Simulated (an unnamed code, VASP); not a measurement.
## YbN: VASP beside the unnamed code

The input INCAR:

```
SYSTEM = YbN
PREC = Accurate
ENCUT = 520
EDIFF = 1E-8
ISMEAR = -1
SIGMA = 0.08
LREAL = .FALSE.
LASPH = .TRUE.
NELM = 80
ALGO = Normal
ISIF = 2
LWAVE = .FALSE.
LCHARG = .FALSE.
GGA = PE
LEFG = .TRUE.
NBANDS = 22
```

KPOINTS

```
Automatic mesh
0
G
  11 11 11
  0 0 0
```

The input POSCAR:

```
YbN
1.0
    0.0000000000      2.6070106275      2.6070106275
    2.6070106275      0.0000000000      2.6070106275
    2.6070106275      2.6070106275      0.0000000000
Yb N
1 1
Direct
    0.0000000000      0.0000000000      0.0000000000
    0.2500000000      0.2500000000      0.2500000000
```

Input for the unnamed code:

```yaml
crystal:
  lattice:
    - [0.0, 2.6070106275, 2.6070106275]
    - [2.6070106275, 0.0, 2.6070106275]
    - [2.6070106275, 2.6070106275, 0.0]
  atoms:
    - { symbol: Yb, position: [0.0, 0.0, 0.0] }
    - { symbol: "N", position: [0.25, 0.25, 0.25] }
kpoints:
  mp_grid: { grid: [11, 11, 11] }
scf:
  occupations: { method: fermi_dirac, width: 0.08 }
hamiltonian:
  xc: pbe
  pseudopotentials: { kind: paw }
output:
  forces: true
  stress: true
  eigenvalues: true
  efg: { contact_densities: true }
```

Change from the starting cell: volume scaled by 1.02, PAW files.

Alike in both runs: task electric field gradients; functional PBE; k mesh 11 × 11 × 11; occupations fermi-dirac, width 0.08 eV; no spin polarisation.

|  | VASP | unnamed code |
| --- | --- | --- |
| version | VASP 6.6.1 | unnamed code |
| potentials or method | VASP PAW PBE potentials, release 64 (Yb, N) | PAW with the unnamed code's default frozen-core files, scalar-relativistic |
| plane-wave cutoff (eV) | 520 | 420 |
| valence electrons in the cell | 29 | 29 |

```tsv
	VASP	unnamed code	unnamed code less VASP
pressure (GPa)	-1.4	-1.9	-0.50
```

Neither program's run includes spin-orbit coupling.
